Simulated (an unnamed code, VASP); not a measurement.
Two plane-wave programs on Mg3CO3

```
CELL_PARAMETERS angstrom
3.00859 0.00000 0.00000
-1.50429 2.60552 0.00000
0.00000 0.00000 23.07900
ATOMIC_POSITIONS crystal
O 0.33333 0.66667 0.17332
O 0.00000 0.00000 0.27976
O 0.66667 0.33333 0.38785
Mg 0.66667 0.33333 0.22654
Mg 0.33333 0.66667 0.32819
Mg 0.00000 0.00000 0.43672
C 0.00000 0.00000 0.60700
```

Alike in both runs: task single point; functional PBE; k mesh 9 × 9 × 1; occupations gaussian, width 0.05 eV; collinear spin.

|  | VASP | unnamed code |
| --- | --- | --- |
| version | VASP 6.6.1 | unnamed code |
| potentials or method | VASP PAW PBE potentials, release 64 (O, Mg, C) | scalar-relativistic, plane waves, PAW |
| plane-wave cutoff (eV) | 520 | 420 |
| valence electrons in the cell | 28 | 52 |

The unnamed code gave:

| Quantity | Value |
| --- | --- |
| gap on the k mesh at the Fermi level (eV) | none |
| rms of the force components (eV/Å) | 0.735 |
| net moment per atom (μB) | 0.25 |
| size of the moment on the site where the two differ most (μB) | 0.77 |
| work function, face that differs most (eV) | 9.52 |

Task: What did VASP give for the same quantities?

Result: gap on the k mesh at the Fermi level (eV): none; rms of the force components (eV/Å): 0.787; net moment per atom (μB): 0.11; size of the moment on the site where the two differ most (μB): 0.00; work function, face that differs most (eV): 10.03.

The net moments are unlike, so the other rows may belong to different states. Site moments also hang on the region over which each program counts them. A gap of «none» marks a metal or a gap that the smearing closes. VASP's potentials hold 28 valence electrons a cell and the unnamed code's 52, so a difference there can come from the potentials and not from the codes. The unnamed code's warnings: stability check not made, vacuum below fermi.

Cost of the runs:

- unnamed code: 14 s of wall time on 2 threads of an AMD EPYC 9R45 (Zen 5), started by `dft run input.yaml --threads 2 --pin off --max-ram 6144MiB --backend cpu --events-out ev --progress --plain --runs-dir out`.

Each time is that of a single run on a host shared with other jobs, which can slow it. A time includes anything else that the run computed. The unnamed code was a development build.
